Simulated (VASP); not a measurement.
# Sb in VASP: single point with PBEsol+D3(BJ)

Aim: the single point of Sb with PBEsol+D3(BJ).

Everything below comes from runs of VASP 6.6.1. Logs are shortened: lines on timing, memory, paths and dates and some standing lists are left out, and cuts for length are marked.

## Step 1: The cell of the first run

The cell holds a sheet with vacuum, 2 atoms: a = 4.000 Å, b = 4.000 Å, c = 27.100 Å, α = 90.00°, β = 90.00°, γ = 120.00°.

## Step 2: Single point, PBEsol+D3(BJ)

Input file INCAR:

```
SYSTEM = Sb
  PREC = Accurate
  ENCUT = 400
  EDIFF = 1E-6
  ISMEAR = 0
  SIGMA = 0.03
  LREAL = .False.
  LASPH = .True.
  NELM = 120
  ALGO = Normal
  ISIF = 2
  LWAVE = .False.
  LCHARG = .False.
  LDIPOL = .True.
  IDIPOL = 3
  DIPOL = 0.5 0.5 0.289
  GGA = PS
  IVDW = 12
  NBANDS = 12
  GGA_COMPAT = .False.
  NELMDL = -8
```

Input file KPOINTS:

```
regular mesh
0
Gamma
  12 12 1
  0 0 0
```

Input file POSCAR:

```
Sb
1.0
    3.9998854886      0.0000000000      0.0000000000
   -1.9999427443      3.4640024453      0.0000000000
    0.0000000000      0.0000000000     27.1000000030
Sb
2
Direct
    0.3333333333      0.6666666667      0.2583268417
    0.6666666667      0.3333333333      0.3191639331
```

Potentials or basis: VASP PAW PBE potentials, release 64 (Sb).

Run with:

```sh
$ cat potpaw_PBE.64/Sb/POTCAR > POTCAR
$ mpirun -np 1 vasp_std > vasp.out
```

OUTCAR:

```text
SYSTEM = Sb
   PREC = Accurate
   ENCUT = 400
   EDIFF = 1E-6
   ISMEAR = 0
   LREAL = .False.
   LASPH = .True.
   NELM = 120
   ISIF = 2
   GGA = PS
   IVDW = 12
   NELMDL = -8
 IVDW          = 12

 ion  position               nearest neighbor table
   1  0.333  0.667  0.258-   2 2.84   2 2.84   2 2.84
   2  0.667  0.333  0.319-   1 2.84   1 2.84   1 2.84

  LATTYP: Found a hexagonal cell.
 ALAT       =     3.9998854886
 C/A-ratio  =     6.7751939600

  Lattice vectors:

 A1 = (   3.9998854886,   0.0000000000,   0.0000000000)
 A2 = (  -1.9999427443,   3.4640024453,   0.0000000000)
 A3 = (   0.0000000000,   0.0000000000,  27.1000000030)

Analysis of symmetry for initial positions (statically):
=====================================================================
 Subroutine PRICEL returns:
 Original cell was already a primitive cell.

 Routine SETGRP: Setting up the symmetry group for a
 hexagonal supercell.

 Subroutine GETGRP returns: Found 12 space group operations
 (whereof  6 operations were pure point group operations)
 out of a pool of 24 trial point group operations.

The static configuration has the point symmetry C_3v.
 The point group associated with its full space group is D_3d.

Analysis of symmetry for dynamics (positions and initial velocities):
=====================================================================
 Subroutine PRICEL returns:
 Original cell was already a primitive cell.

 Routine SETGRP: Setting up the symmetry group for a
 hexagonal supercell.

 Subroutine GETGRP returns: Found 12 space group operations
 (whereof  6 operations were pure point group operations)
 out of a pool of 24 trial point group operations.

The dynamic configuration has the point symmetry C_3v.
 The point group associated with its full space group is D_3d.

 Subroutine INISYM returns: Found 12 space group operations
 (whereof  6 operations are pure point group operations),
 and found     1 'primitive' translations

----------------------------------------------------------------------------------------

                                     Primitive cell

  volume of cell :     375.4871

  direct lattice vectors                    reciprocal lattice vectors
     3.999885489  0.000000000  0.000000000     0.250007157  0.144341699  0.000000000
    -1.999942744  3.464002445  0.000000000     0.000000000  0.288683399  0.000000000
     0.000000000  0.000000000 27.100000003     0.000000000  0.000000000  0.036900369

  length of vectors
     3.999885489  3.999885489 27.100000003     0.288683399  0.288683399  0.036900369

  position of ions in fractional coordinates (direct lattice)
     0.333333333  0.666666667  0.258326842
     0.666666667  0.333333333  0.319163933

  ion indices of the primitive-cell ions
   primitive index   ion index
                 1           1
                 2           2

----------------------------------------------------------------------------------------

 KPOINTS: regular mesh

Automatic generation of k-mesh.
 Grid dimensions read from file:
 generate k-points for:   12   12    1

 Generating k-lattice:

  Cartesian coordinates                     Fractional coordinates (reciprocal lattice)
     0.020833930  0.012028475  0.000000000     0.083333333 -0.000000000  0.000000000
     0.000000000  0.024056950  0.000000000     0.000000000  0.083333333  0.000000000
     0.000000000  0.000000000  0.036900369     0.000000000  0.000000000  1.000000000

  Length of vectors
     0.024056950  0.024056950  0.036900369

  Shift w.r.t. Gamma in fractional coordinates (k-lattice)
     0.000000000  0.000000000  0.000000000

 Subroutine IBZKPT returns following result:
 ===========================================

 Found     19 irreducible k-points:

 Following reciprocal coordinates:
            Coordinates               Weight
  0.000000  0.000000  0.000000      1.000000
  0.083333 -0.000000  0.000000      6.000000
  0.166667 -0.000000  0.000000      6.000000
  0.250000 -0.000000  0.000000      6.000000
  0.333333 -0.000000  0.000000      6.000000
  0.416667 -0.000000  0.000000      6.000000
[... 11 lines left out ...]
  0.333333  0.250000  0.000000     12.000000
  0.333333  0.333333  0.000000      2.000000
   k-points           NKPTS =     19   k-points in BZ     NKDIM =     19   number of bands    NBANDS=     12
   number of dos      NEDOS =    301   number of ions     NIONS =      2
   total plane-waves  NPLWV = 141120
   dimension x,y,z NGX =    28 NGY =   28 NGZ =  180
   dimension x,y,z NGXF=    56 NGYF=   56 NGZF=  360
   ions per type =               2
   NGX,Y,Z   is equivalent  to a cutoff of  11.64, 11.64, 11.04 a.u.
   NGXF,Y,Z  is equivalent  to a cutoff of  23.28, 23.28, 22.08 a.u.
 SYSTEM =  Sb
   PREC   = accura    normal or accurate (medium, high low for compatibility)
   ISTART =      0    job   : 0-new  1-cont  2-samecut
   ICHARG =      2    charge: 1-file 2-atom 10-const
   ISPIN  =      1    spin polarized calculation?
   LNONCOLLINEAR =      F non collinear calculations
   LSORBIT =      F    spin-orbit coupling
   LASPH  =      T    aspherical Exc in radial PAW
   ENCUT  =  400.0 eV  29.40 Ry    5.42 a.u.   6.52  6.52 44.19*2*pi/ulx,y,z
   NELM   =    120;   NELMIN=  2; NELMDL= -8     # of ELM steps
   EDIFF  = 0.1E-05   stopping-criterion for ELM
   LREAL  =      F    real-space projection
   EDIFFG = 0.1E-04   stopping-criterion for IOM
   NSW    =      0    number of steps for IOM
   IBRION =     -1    ionic relax: 0-MD 1-quasi-New 2-CG
   NFREE  =      0    steps in history (QN), initial steepest desc. (CG)
   ISIF   =      2    stress and relaxation
   ISYM   =      2    0-nonsym 1-usesym 2-fastsym
   POTIM  = 0.5000    time-step for ionic-motion
   TEBEG  =    0.0;   TEEND  =   0.0 temperature during run
   PSTRESS=    0.0 pullay stress
   NELECT =      10.0000    total number of electrons
   NUPDOWN=      -1.0000    fix difference up-down
   EMIN   =  10.00;   EMAX   =-10.00  energy-range for DOS
   EFERMI =   0.00;   METHOD = LEGACY
   ISMEAR =     0;   SIGMA  =   0.03  broadening in eV -4-tet -1-fermi 0-gaus
   EFERMI_NEDOS =   21; number of points for ismear=-14 and -15
   IALGO  =     38    algorithm
   IMIX   =      4    mixing-type and parameters
     AMIX     =   0.40;   BMIX     =  1.00
     AMIX_MAG =   1.60;   BMIX_MAG =  1.00
  volume/ion in A,a.u.               =     187.74      1266.96
  Fermi-wavevector in a.u.,A,eV,Ry     =   0.488888  0.923865  3.251955  0.239012
  Thomas-Fermi vector in A             =   1.490935
   LORBIT       =      0    0 simple, 1 ext, 2 COOP (PROOUT), +10 PAW based schemes
   GGA     = PS    functional components
   LHFCALC =     F    Hartree Fock is set to
   AEXX    =    0.0000 exact exchange contribution
   IVDW    =    12    specifies the selected vdW correction
   LEPSILON=     F    determine dielectric tensor
   LRPA    =     F    only Hartree local field effects (RPA)
 non-spin polarized calculation
 Gauss-broadening in eV      SIGMA  =   0.03
  energy-cutoff  :      400.00
  volume of cell :      375.49
 maximum number of plane-waves:      6941
 NGX is ok and might be reduce to    28

 dipolmoment           0.000000      0.000000      0.000000 electrons x Angstroem

 number of electron      10.0000000 magnetization

 dipolmoment           0.000000      0.000000     -0.000000 electrons x Angstroem

 Free energy of the ion-electron system (eV)
  ---------------------------------------------------
  ext. energy  EPLUGINS =         0.00000000
  ---------------------------------------------------
  free energy    TOTEN  =        -8.72978392 eV

  energy without entropy =       -8.72978392  energy(sigma->0) =       -8.72978392

 E-fermi :  -2.7094     XC(G=0):  -2.0429

 val. band max:       -2.8552816688   @ k =   0.0000   0.0000   0.0000
 cond. band min:      -1.8161091796   @ k =   0.3333  -0.0000   0.0000
 fundamental gap:      1.0391724892
 Fermi energy:        -2.7093643474

 k-point     1 :       0.0000    0.0000    0.0000
  band No.  band energies     occupation
      1     -14.7284      2.00000
      2      -9.4709      2.00000
      3      -3.8320      2.00000
      4      -2.8553      2.00000
      5      -2.8553      2.00000
      6      -1.1338      0.00000
      7      -0.0300      0.00000
      8      -0.0300      0.00000
      9       1.3078      0.00000
     10       1.5967      0.00000
     11       2.0010      0.00000
     12       2.2695      0.00000

 k-point     2 :       0.0833   -0.0000    0.0000
  band No.  band energies     occupation
      1     -14.6478      2.00000
      2      -9.4520      2.00000
      3      -3.7878      2.00000
      4      -3.6650      2.00000
      5      -3.0507      2.00000
      6      -0.6743      0.00000
      7      -0.0899      0.00000
      8       0.1531      0.00000
      9       1.4249      0.00000
     10       1.6831      0.00000
     11       2.0862      0.00000
     12       2.3597      0.00000

 k-point     3 :       0.1667   -0.0000    0.0000
  band No.  band energies     occupation
      1     -14.4083      2.00000
      2      -9.4309      2.00000
      3      -4.8797      2.00000
      4      -3.6857      2.00000
      5      -3.4772      2.00000
      6      -1.1508      0.00000
      7       0.4907      0.00000
      8       0.5565      0.00000
      9       1.6866      0.00000
     10       1.9497      0.00000
     11       2.3352      0.00000
     12       2.6142      0.00000
[... 211 lines left out ...]
 k-point    18 :       0.3333    0.2500    0.0000
  band No.  band energies     occupation
      1     -12.1765      2.00000
      2     -11.1201      2.00000
      3      -6.6431      2.00000
      4      -5.3421      2.00000
      5      -4.5785      2.00000
      6      -1.4944      0.00000
      7       0.1893      0.00000
      8       0.7936      0.00000
      9       3.3659      0.00000
     10       3.8726      0.00000
     11       4.2611      0.00000
     12       4.7326      0.00000

 k-point    19 :       0.3333    0.3333    0.0000
  band No.  band energies     occupation
      1     -11.6323      2.00000
      2     -11.6323      2.00000
      3      -6.8394      2.00000
      4      -4.9457      2.00000
      5      -4.9457      2.00000
      6      -1.7256      0.00000
      7       0.6124      0.00000
      8       0.6124      0.00000
      9       3.6145      0.00000
     10       4.5783      0.00000
     11       4.5783      0.00000
     12       4.9601      0.00000

------------------------ aborting loop because EDIFF is reached ----------------------------------------

 vacuum level on the upper side and lower side of the slab       (xc-potential included)        -0.006        -0.006

 Edisp (eV)   -0.40394

 E8    (eV) :    -0.2870

  FORCE on cell =-STRESS in cart. coord.  units (eV):
  Direction    XX          YY          ZZ          XY          YZ          ZX
  --------------------------------------------------------------------------------------
  -------------------------------------------------------------------------------------
  Total       0.08239     0.08239     0.19414     0.00000     0.00000    -0.00000
  in kB       0.35156     0.35156     0.82839     0.00000     0.00000    -0.00000
  external pressure =        0.51 kB  Pullay stress =        0.00 kB

 VOLUME and BASIS-vectors are now :
 -----------------------------------------------------------------------------
  energy-cutoff  :      400.00
  volume of cell :      375.49
      direct lattice vectors                 reciprocal lattice vectors
     3.999885489  0.000000000  0.000000000     0.250007157  0.144341699  0.000000000
    -1.999942744  3.464002445  0.000000000     0.000000000  0.288683399  0.000000000
     0.000000000  0.000000000 27.100000003     0.000000000  0.000000000  0.036900369

 POSITION                                       TOTAL-FORCE (eV/Angst)
 -----------------------------------------------------------------------------------
     -0.00000      2.30933      7.00066         0.000000      0.000000     -0.121652
      1.99994      1.15467      8.64934        -0.000000     -0.000000      0.121652
 -----------------------------------------------------------------------------------
    total drift:                               -0.000000      0.000000     -0.000003

  FREE ENERGIE OF THE ION-ELECTRON SYSTEM (eV)
  ---------------------------------------------------
  free  energy   TOTEN  =        -9.1337273288 eV

  energy  without entropy=       -9.1337273288  energy(sigma->0) =       -9.13372733

 vacuum level on the upper side and lower side of the slab         1.808         1.808
```

Run time: 3.6 min. Hardware: 1 thread of Intel Xeon 8481C, shared host; peak memory 0.37 GiB.

Results:

| Quantity | Value |
| --- | --- |
| Free energy | -9.1337 eV |
| Largest force | 0.122 eV/Å |
| Band gap on the k mesh | 1.04 eV (least direct gap 1.72 eV) |
| Dispersion energy per atom | -0.202 eV |

Forces on the atoms (eV/Å):
```
Sb   0.000  0.000 -0.122
Sb   0.000  0.000  0.122
```

Caveat: the PAW data sets were made with another functional, which shifts forces and pressure a little; spin-orbit coupling is left out, which moves the levels of the heavy elements.
